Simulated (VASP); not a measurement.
Li2Cd: single point with PBE

Li2Cd:

```
Li Cd
1.0
     0.00000    3.90998    3.90998
     3.90998    0.00000    3.90998
     3.90998    3.90998    0.00000
Li Cd
4 2
Direct
  0.62500 0.62500 0.62500
  0.12500 0.62500 0.62500
  0.62500 0.62500 0.12500
  0.62500 0.12500 0.62500
  0.00000 0.00000 0.00000
  0.25000 0.25000 0.25000
```

The cell was generated, and may not be a known phase.

| Item | Value |
| --- | --- |
| Program | VASP 6.6.1 |
| Task | single point |
| Functional | PBE |
| Potentials or basis | VASP PAW PBE potentials, release 64 (Li_sv, Cd) |
| Cutoff | 520 eV |
| k mesh | 4 × 4 × 4 |
| Occupations | gaussian, width 0.1 eV |
| Spin | no spin polarisation |
| Dipole correction | no |
| Further INCAR settings | ALGO = Normal; EDIFF = 1e-06; NBANDS = 27 |

```json
{
 "Band gap on the k mesh": "zero (bands 18 and 19 overlap by 1.27 eV)"
}
```

Levels at points of the mesh, in eV from the Fermi level:
```csv
k point,band 15,band 16,band 17,band 18,band 19,band 20
"(0.00, 0.00, 0.00)",-5.90,-0.21,0.85,0.85,0.85,1.97
"(0.50, 0.00, 0.00)",-4.75,-3.36,0.08,0.08,0.41,0.61
"(0.50, 0.50, 0.00)",-3.79,-3.79,-1.00,-1.00,-0.42,-0.42
```

It took 40 s on 1 thread of Intel(R) Xeon(R) Platinum 8259CL CPU @ 2.50GHz (Skylake/Cascade Lake), on a shared host, peak memory 0.25 GiB.
